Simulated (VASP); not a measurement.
Wanted: the native input for a VASP 6.6.1 run.

| Item | Value |
| --- | --- |
| Task | single point |
| Functional | PBEsol |
| Potentials or basis | VASP PAW PBE potentials, release 64 (Al, Ru_pv) |
| Cutoff | 520 eV |
| k mesh | 18 × 18 × 18 |
| Occupations | gaussian, width 0.1 eV |
| Spin | no spin polarisation |
| Dipole correction | no |
| Further INCAR settings | ALGO = Fast; EDIFF = 1e-07; NBANDS = 17 |

The structure of Al2Ru lies in POSCAR:

```
Al2Ru
1.0
   -1.5635773631      1.5635773631      4.2195819904
    1.5635773631     -1.5635773631      4.2195819904
    1.5635773631      1.5635773631     -4.2195819904
Al Ru
2 1
Direct
    0.6589864330      0.6589864330      0.0000000000
    0.3410135670      0.3410135670      0.0000000000
    0.0000000000      0.0000000000      0.0000000000
```

These files were run (other wordings do the same):

INCAR

```
SYSTEM = Al2Ru
PREC = Accurate
ENCUT = 520
EDIFF = 1E-7
ISMEAR = 0
SIGMA = 0.1
LREAL = .False.
LASPH = .True.
NELM = 60
ALGO = Fast
ISIF = 2
LWAVE = .False.
LCHARG = .True.
GGA = PS
LELF = .True.
LVHAR = .True.
NBANDS = 17
```

KPOINTS

```
regular mesh
0
Gamma
  18 18 18
  0 0 0
```

Potentials or basis: VASP PAW PBE potentials, release 64 (Al, Ru_pv).

Run with:

```sh
$ cat potpaw_PBE.64/Al/POTCAR potpaw_PBE.64/Ru_pv/POTCAR > POTCAR
$ mpirun -np 1 vasp_std > vasp.out
```

It gave:

- Pressure: -0.9 GPa
- Band gap on the k mesh: zero (bands 10 and 11 overlap by 0.19 eV)

Caveat: the PAW data sets were made with another functional, which shifts forces and pressure a little.

It took 19 min on 1 thread of Intel Xeon 8259CL, on a shared host, peak memory 0.47 GiB.
